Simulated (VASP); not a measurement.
# Sn3PbS4 in VASP: further runs

Runs on Sn3PbS4. Level: PBE. Tasks: single point.

All numbers are computed with VASP 6.6.1; they aren't measurements. Logs are shortened: lines on timing, memory, paths and dates and some standing lists are left out, and cuts for length are marked.

### 1 The cell of the first run

Symmetry: Cm, No. 8, monoclinic system. Conventional cell: a = 12.451 Å, b = 8.283 Å, c = 4.201 Å, α = 90.00°, β = 107.05°, γ = 90.00°. Within 3.4 Å of Sn (site symmetry 1) lie 5 S at 2.59 to 3.19 Å. Within 3.5 Å of Sn (site symmetry m) lie 5 S at 2.62 to 3.00 Å. Pb (site symmetry m) has 6 S at 2.74 to 3.76 Å and 2 Sn at 3.69 Å within 3.8 Å. S (site symmetry 1) has 3 Sn at 2.59 to 3.00 Å and 2 Pb at 2.97 to 3.03 Å within 3.4 Å. S (site symmetry m) has 5 Sn at 2.62 to 3.19 Å within 3.5 Å. S (site symmetry m) has 4 Sn at 2.74 to 3.15 Å and 1 Pb at 2.74 Å within 3.6 Å.

### 2 Single point, PBE

INCAR reads:

```
ALGO = Normal
EDIFF = 1E-6
ENCUT = 520
GGA = PE
ISIF = 2
ISMEAR = 0
LASPH = True
LCHARG = False
LREAL = False
LWAVE = False
NBANDS = 50
NELM = 80
PREC = Accurate
SIGMA = 0.1
```

KPOINTS reads:

```
k-points
0
Gamma
  4 2 2
```

POSCAR reads:

```
Sn3PbS4
1.0
   -1.2320641000      0.0000000000      4.0163001000
   -6.2252868000      4.1416400000      0.0000000000
   -6.2252868000     -4.1416400000      0.0000000000
Sn Pb S
3 1 4
Direct
    0.0608930000      0.0102940000      0.5031310000
    0.3908560000      0.9958970000      0.9958970000
    0.0608930000      0.5031310000      0.0102940000
    0.3932280000      0.5045610000      0.5045610000
    0.9313800000      0.7283570000      0.2183890000
    0.6141240000      0.7758530000      0.7758530000
    0.6148270000      0.2746200000      0.2746200000
    0.9313800000      0.2183890000      0.7283570000
```

Potentials or basis: VASP PAW PBE potentials, release 64 (Sn_d, Pb_d, S).

Launch:

```sh
cat potpaw_PBE.64/Sn_d/POTCAR potpaw_PBE.64/Pb_d/POTCAR potpaw_PBE.64/S/POTCAR > POTCAR
mpirun -np 1 vasp_std > vasp.out
```

OUTCAR:

```text
EDIFF = 1E-6
   ENCUT = 520
   GGA = PE
   ISIF = 2
   ISMEAR = 0
   LASPH = True
   LREAL = False
   NELM = 80
   PREC = Accurate

 ion  position               nearest neighbor table
   1  0.061  0.010  0.503-   8 2.59   7 2.74   6 2.78   7 3.15   6 3.19   4 3.69   2 3.74
   2  0.391  0.996  0.996-   6 2.62   5 2.87   8 2.87   8 3.00   5 3.00   1 3.74   3 3.74
   3  0.061  0.503  0.010-   5 2.59   7 2.74   6 2.78   7 3.15   6 3.19   4 3.69   2 3.74
   4  0.393  0.505  0.505-   7 2.74   5 2.97   8 2.97   8 3.03   5 3.03   1 3.69   3 3.69
   5  0.931  0.728  0.218-   3 2.59   2 2.87   4 2.97   2 3.00   4 3.03
   6  0.614  0.776  0.776-   2 2.62   1 2.78   3 2.78   1 3.19   3 3.19
   7  0.615  0.275  0.275-   1 2.74   3 2.74   4 2.74   1 3.15   3 3.15
   8  0.931  0.218  0.728-   1 2.59   2 2.87   4 2.97   2 3.00   4 3.03

  LATTYP: Found a base centered monoclinic cell.
 ALAT       =    12.4505736000
 B/A-ratio  =     0.6652930432
 C/A-ratio  =     0.3374165388
 COS(beta)  =    -0.2932767110

  Lattice vectors:

 A1 = (   6.2252868000,  -4.1416400000,   0.0000000000)
 A2 = (   6.2252868000,   4.1416400000,   0.0000000000)
 A3 = (  -1.2320641000,   0.0000000000,   4.0163001000)

Analysis of symmetry for initial positions (statically):
=====================================================================
 Subroutine PRICEL returns:
 Original cell was already a primitive cell.

 Routine SETGRP: Setting up the symmetry group for a
 base centered monoclinic supercell.

 Subroutine GETGRP returns: Found  2 space group operations
 (whereof  2 operations were pure point group operations)
 out of a pool of  4 trial point group operations.

The static configuration has the point symmetry C_1h.

Analysis of symmetry for dynamics (positions and initial velocities):
=====================================================================
 Subroutine PRICEL returns:
 Original cell was already a primitive cell.

 Routine SETGRP: Setting up the symmetry group for a
 base centered monoclinic supercell.

 Subroutine GETGRP returns: Found  2 space group operations
 (whereof  2 operations were pure point group operations)
 out of a pool of  4 trial point group operations.

The dynamic configuration has the point symmetry C_1h.

 Subroutine INISYM returns: Found  2 space group operations
 (whereof  2 operations are pure point group operations),
 and found     1 'primitive' translations

----------------------------------------------------------------------------------------

                                     Primitive cell

  volume of cell :     207.1037

  direct lattice vectors                    reciprocal lattice vectors
    -1.232064100  0.000000000  4.016300100     0.000000000  0.000000000  0.248985378
    -6.225286800  4.141640000  0.000000000    -0.080317585  0.120725123 -0.024638700
    -6.225286800 -4.141640000  0.000000000    -0.080317585 -0.120725123 -0.024638700

  length of vectors
     4.201029450  7.477123620  7.477123620     0.248985378  0.147080030  0.147080030

  position of ions in fractional coordinates (direct lattice)
     0.060893000  0.010294000  0.503131000
     0.390856000  0.995897000  0.995897000
     0.060893000  0.503131000  0.010294000
     0.393228000  0.504561000  0.504561000
     0.931380000  0.728357000  0.218389000
     0.614124000  0.775853000  0.775853000
     0.614827000  0.274620000  0.274620000
     0.931380000  0.218389000  0.728357000

  ion indices of the primitive-cell ions
   primitive index   ion index
                 1           1
                 2           2
                 3           3
                 4           4
                 5           5
                 6           6
                 7           7
                 8           8

----------------------------------------------------------------------------------------

 KPOINTS: k-points

Automatic generation of k-mesh.
 Grid dimensions read from file:
 generate k-points for:    4    2    2

 Generating k-lattice:

  Cartesian coordinates                     Fractional coordinates (reciprocal lattice)
     0.000000000  0.000000000  0.062246345     0.250000000  0.000000000  0.000000000
    -0.040158792  0.060362562 -0.012319350     0.000000000  0.500000000 -0.000000000
    -0.040158792 -0.060362562 -0.012319350     0.000000000 -0.000000000  0.500000000

  Length of vectors
     0.062246345  0.073540015  0.073540015

  Shift w.r.t. Gamma in fractional coordinates (k-lattice)
     0.000000000  0.000000000  0.000000000

 Subroutine IBZKPT returns following result:
 ===========================================

 Found      9 irreducible k-points:

 Following reciprocal coordinates:
            Coordinates               Weight
  0.000000  0.000000  0.000000      1.000000
  0.250000  0.000000  0.000000      2.000000
  0.500000  0.000000  0.000000      1.000000
 -0.000000  0.500000 -0.000000      2.000000
  0.250000  0.500000 -0.000000      4.000000
  0.500000  0.500000 -0.000000      2.000000
  0.000000  0.500000  0.500000      1.000000
  0.250000  0.500000  0.500000      2.000000
  0.500000  0.500000  0.500000      1.000000
   k-points           NKPTS =      9   k-points in BZ     NKDIM =      9   number of bands    NBANDS=     50
   number of dos      NEDOS =    301   number of ions     NIONS =      8
   total plane-waves  NPLWV = 100352
   dimension x,y,z NGX =    32 NGY =   56 NGZ =   56
   dimension x,y,z NGXF=    64 NGYF=  112 NGZF=  112
   ions per type =               3   1   4
   NGX,Y,Z   is equivalent  to a cutoff of  12.66, 12.45, 12.45 a.u.
   NGXF,Y,Z  is equivalent  to a cutoff of  25.33, 24.90, 24.90 a.u.
 SYSTEM =  unknown system
   PREC   = accura    normal or accurate (medium, high low for compatibility)
   ISTART =      0    job   : 0-new  1-cont  2-samecut
   ICHARG =      2    charge: 1-file 2-atom 10-const
   ISPIN  =      1    spin polarized calculation?
   LNONCOLLINEAR =      F non collinear calculations
   LSORBIT =      F    spin-orbit coupling
   LASPH  =      T    aspherical Exc in radial PAW
   ENCUT  =  520.0 eV  38.22 Ry    6.18 a.u.   7.81 13.90 13.90*2*pi/ulx,y,z
   NELM   =     80;   NELMIN=  2; NELMDL= -5     # of ELM steps
   EDIFF  = 0.1E-05   stopping-criterion for ELM
   LREAL  =      F    real-space projection
   EDIFFG = 0.1E-04   stopping-criterion for IOM
   NSW    =      0    number of steps for IOM
   IBRION =     -1    ionic relax: 0-MD 1-quasi-New 2-CG
   NFREE  =      0    steps in history (QN), initial steepest desc. (CG)
   ISIF   =      2    stress and relaxation
   ISYM   =      2    0-nonsym 1-usesym 2-fastsym
   POTIM  = 0.5000    time-step for ionic-motion
   TEBEG  =    0.0;   TEEND  =   0.0 temperature during run
   PSTRESS=    0.0 pullay stress
   NELECT =      80.0000    total number of electrons
   NUPDOWN=      -1.0000    fix difference up-down
   EMIN   =  10.00;   EMAX   =-10.00  energy-range for DOS
   EFERMI =   0.00;   METHOD = LEGACY
   ISMEAR =     0;   SIGMA  =   0.10  broadening in eV -4-tet -1-fermi 0-gaus
   EFERMI_NEDOS =   21; number of points for ismear=-14 and -15
   IALGO  =     38    algorithm
   IMIX   =      4    mixing-type and parameters
     AMIX     =   0.40;   BMIX     =  1.00
     AMIX_MAG =   1.60;   BMIX_MAG =  1.00
  volume/ion in A,a.u.               =      25.89       174.70
  Fermi-wavevector in a.u.,A,eV,Ry     =   1.192273  2.253068 19.340869  1.421514
  Thomas-Fermi vector in A             =   2.328315
   LORBIT       =      0    0 simple, 1 ext, 2 COOP (PROOUT), +10 PAW based schemes
   GGA     = PE    functional components
   LHFCALC =     F    Hartree Fock is set to
   AEXX    =    0.0000 exact exchange contribution
   IVDW    =     0    specifies the selected vdW correction
   LEPSILON=     F    determine dielectric tensor
   LRPA    =     F    only Hartree local field effects (RPA)
 non-spin polarized calculation
 Gauss-broadening in eV      SIGMA  =   0.10
  energy-cutoff  :      520.00
  volume of cell :      207.10
 maximum number of plane-waves:      5594
 NGX is ok and might be reduce to    32

 number of electron      80.0000011 magnetization

 Free energy of the ion-electron system (eV)
  ---------------------------------------------------
  ext. energy  EPLUGINS =         0.00000000
  ---------------------------------------------------
  free energy    TOTEN  =       -35.22927411 eV

  energy without entropy =      -35.22927389  energy(sigma->0) =      -35.22927400

 E-fermi :   5.7598     XC(G=0):  -9.5669

 val. band max:        5.4377512762   @ k =   0.5000   0.5000   0.5000
 cond. band min:       6.0819095594   @ k =   0.0000   0.5000   0.5000
 fundamental gap:      0.6441582832
 Fermi energy:         5.7598308377

 k-point     1 :       0.0000    0.0000    0.0000
  band No.  band energies     occupation
      1     -15.7720      2.00000
      2     -15.7661      2.00000
      3     -15.7358      2.00000
      4     -15.7251      2.00000
      5     -15.7128      2.00000
      6     -15.7118      2.00000
[... 42 lines left out ...]
     49       9.9518      0.00000
     50      10.5276      0.00000

 k-point     2 :       0.2500    0.0000    0.0000
  band No.  band energies     occupation
      1     -15.7723      2.00000
      2     -15.7663      2.00000
      3     -15.7335      2.00000
      4     -15.7239      2.00000
      5     -15.7154      2.00000
      6     -15.7127      2.00000
[... 42 lines left out ...]
     49       9.6084      0.00000
     50      10.4927      0.00000

 k-point     3 :       0.5000    0.0000    0.0000
  band No.  band energies     occupation
      1     -15.7784      2.00000
      2     -15.7612      2.00000
      3     -15.7345      2.00000
      4     -15.7230      2.00000
      5     -15.7154      2.00000
      6     -15.7143      2.00000
[... 42 lines left out ...]
     49       9.9409      0.00000
     50      11.1068      0.00000

 k-point     4 :      -0.0000    0.5000   -0.0000
  band No.  band energies     occupation
      1     -15.7720      2.00000
      2     -15.7663      2.00000
      3     -15.7342      2.00000
      4     -15.7234      2.00000
      5     -15.7135      2.00000
      6     -15.7080      2.00000
[... 42 lines left out ...]
     49       9.6697      0.00000
     50       9.7538      0.00000

 k-point     5 :       0.2500    0.5000   -0.0000
  band No.  band energies     occupation
      1     -15.7728      2.00000
      2     -15.7662      2.00000
      3     -15.7326      2.00000
      4     -15.7240      2.00000
      5     -15.7152      2.00000
      6     -15.7107      2.00000
[... 42 lines left out ...]
     49       9.9737      0.00000
     50      10.4979      0.00000

 k-point     6 :       0.5000    0.5000   -0.0000
  band No.  band energies     occupation
      1     -15.7792      2.00000
      2     -15.7612      2.00000
      3     -15.7313      2.00000
      4     -15.7252      2.00000
      5     -15.7193      2.00000
      6     -15.7129      2.00000
[... 42 lines left out ...]
     49      10.3203      0.00000
     50      10.3925      0.00000

 k-point     7 :       0.0000    0.5000    0.5000
  band No.  band energies     occupation
      1     -15.7722      2.00000
      2     -15.7665      2.00000
      3     -15.7337      2.00000
      4     -15.7212      2.00000
      5     -15.7170      2.00000
      6     -15.7124      2.00000
[... 42 lines left out ...]
     49      10.2435      0.00000
     50      10.3778      0.00000

 k-point     8 :       0.2500    0.5000    0.5000
  band No.  band energies     occupation
      1     -15.7732      2.00000
      2     -15.7663      2.00000
      3     -15.7346      2.00000
      4     -15.7226      2.00000
      5     -15.7184      2.00000
      6     -15.7106      2.00000
[... 42 lines left out ...]
     49       9.9660      0.00000
     50      10.3566      0.00000

 k-point     9 :       0.5000    0.5000    0.5000
  band No.  band energies     occupation
      1     -15.7798      2.00000
      2     -15.7613      2.00000
      3     -15.7358      2.00000
      4     -15.7244      2.00000
      5     -15.7229      2.00000
      6     -15.7111      2.00000
[... 42 lines left out ...]
     49      10.2386      0.00000
     50      10.3966      0.00000

------------------------ aborting loop because EDIFF is reached ----------------------------------------

  FORCE on cell =-STRESS in cart. coord.  units (eV):
  Direction    XX          YY          ZZ          XY          YZ          ZX
  --------------------------------------------------------------------------------------
  -------------------------------------------------------------------------------------
  Total       -0.0616102      0.0736584     -0.2573606      0.0000000      0.0000000      0.0827459
  in kB       -0.4766232      0.5698298     -1.9909702      0.0000000      0.0000000      0.6401318
  external PRESSURE =      -0.6325879 kB  Pullay stress =       0.0000000 kB

 VOLUME and BASIS-vectors are now :
 -----------------------------------------------------------------------------
  energy-cutoff  :      520.00
  volume of cell :      207.10
      direct lattice vectors                 reciprocal lattice vectors
    -1.232064100  0.000000000  4.016300100     0.000000000  0.000000000  0.248985378
    -6.225286800  4.141640000  0.000000000    -0.080317585  0.120725123 -0.024638700
    -6.225286800 -4.141640000  0.000000000    -0.080317585 -0.120725123 -0.024638700

 POSITION                                       TOTAL-FORCE (eV/Angst)
 -----------------------------------------------------------------------------------
     -3.27124     -2.04115      0.24456        -0.041165     -0.003606     -0.011628
    -12.88105      0.00000      1.56979         0.042176      0.000000      0.007690
     -3.27124      2.04115      0.24456        -0.041165      0.003606     -0.011628
     -6.76656      0.00000      1.57932         0.041553      0.000000      0.003752
     -7.04129      2.11210      3.74070         0.016846      0.004738      0.026739
    -10.41646      0.00000      2.46651        -0.015920      0.000000     -0.021862
     -4.17668      0.00000      2.46933        -0.019171      0.000000     -0.019802
     -7.04129     -2.11210      3.74070         0.016846     -0.004738      0.026739
 -----------------------------------------------------------------------------------
    total drift:                               -0.000470      0.000000      0.001283

  FREE ENERGIE OF THE ION-ELECTRON SYSTEM (eV)
  ---------------------------------------------------
  free  energy   TOTEN  =       -35.2292741140 eV

  energy  without entropy=      -35.2292738936  energy(sigma->0) =      -35.22927400
```

Run time: 54 s. Hardware: 1 thread of Intel Xeon 6975P-C (Granite Rapids), shared host; peak memory 0.35 GiB.

Results:

```yaml
Free_energy: -35.2293 eV
Pressure: -0.1 GPa
Largest_force: 0.043 eV/Å
Band_gap_on_the_k_mesh: 0.64 eV (least direct gap 0.98 eV)
```

Forces on the atoms (eV/Å):
```
Sn  -0.041 -0.004 -0.012
Sn   0.042  0.000  0.008
Sn  -0.041  0.004 -0.012
Pb   0.042  0.000  0.004
S    0.017  0.005  0.027
S   -0.016  0.000 -0.022
S   -0.019  0.000 -0.020
S    0.017 -0.005  0.027
```

Caveat: the k points lie up to 0.46 Å⁻¹ apart; spin-orbit coupling is left out, which moves the levels of the heavy elements.

### 3 Single point, PBE

This run uses another cell than the first one, of 26.06 Å³/atom.

INCAR reads:

```
  ALGO = Normal
  EDIFF = 1E-6
  ENCUT = 520
  GGA = PE
  ISIF = 2
  ISMEAR = 0
  LASPH = True
  LCHARG = False
  LREAL = False
  LWAVE = False
  NBANDS = 50
  NELM = 60
  PREC = Accurate
  SIGMA = 0.1
```

KPOINTS is that of step 2.

POSCAR reads:

```
Sn3PbS4
1.0
   -1.2025959092     -0.0004935840      4.0088648322
   -6.2455971274      4.1444961147     -0.0519379642
   -6.2539645246     -4.1563297620     -0.0538603904
Sn Pb S
3 1 4
Direct
    0.0564087525      0.0113021405      0.5050486636
    0.3990662115      0.9949479659      0.9934422987
    0.0532849304      0.5031889992      0.0116910819
    0.3996982549      0.5048261432      0.5022952432
    0.9365355801      0.7273382653      0.2171892787
    0.6081831452      0.7764015777      0.7768997193
    0.6082574509      0.2757060382      0.2767609919
    0.9361466746      0.2173908698      0.7277747226
```

Potentials or basis: VASP PAW PBE potentials, release 64 (Sn_d, Pb_d, S).

Launch:

```sh
cat potpaw_PBE.64/Sn_d/POTCAR potpaw_PBE.64/Pb_d/POTCAR potpaw_PBE.64/S/POTCAR > POTCAR
mpirun -np 1 vasp_std > vasp.out
```

Wall time 71 s (1 thread of Intel Xeon 6975P-C (Granite Rapids), shared host); peak memory 0.36 GiB.

Results (log left out):

```yaml
Free_energy: -35.2320 eV
Pressure: 0.0 GPa
Largest_force: 0.034 eV/Å
Band_gap_on_the_k_mesh: 0.65 eV (least direct gap 0.96 eV)
```

Forces on the atoms (eV/Å):
```
Sn   0.010 -0.001  0.005
Sn  -0.008 -0.004 -0.012
Sn  -0.022  0.014  0.021
Pb   0.005 -0.005 -0.008
S    0.008  0.001  0.005
S    0.010 -0.002 -0.004
S    0.010 -0.010 -0.013
S   -0.013  0.006  0.006
```

Levels at points of the mesh, in eV from the valence-band top:
| k point | band 38 | band 39 | band 40 | band 41 | band 42 | band 43 |
| --- | --- | --- | --- | --- | --- | --- |
| (0.00, 0.00, 0.00) | -0.98 | -0.68 | -0.48 | 1.68 | 1.73 | 2.60 |
| (0.50, 0.00, 0.00) | -1.53 | -0.67 | -0.20 | 1.53 | 1.61 | 2.01 |
| (0.00, 0.50, 0.00) | -1.07 | -0.69 | -0.49 | 2.01 | 2.16 | 2.75 |
| (0.50, 0.50, 0.00) | -1.47 | -1.26 | -1.25 | 1.78 | 1.80 | 3.04 |
| (0.00, 0.00, 0.50) | -1.07 | -0.69 | -0.49 | 2.00 | 2.14 | 2.77 |
| (0.50, 0.00, 0.50) | -1.46 | -1.27 | -1.25 | 1.79 | 1.81 | 3.04 |
| (0.00, 0.50, 0.50) | -0.67 | -0.33 | -0.31 | 0.65 | 1.28 | 1.50 |
| (0.50, 0.50, 0.50) | -1.73 | -0.77 | 0.00 | 1.53 | 1.67 | 2.14 |

Caveat: the k points lie up to 0.46 Å⁻¹ apart; spin-orbit coupling is left out, which moves the levels of the heavy elements. A k mesh can miss the band edges.
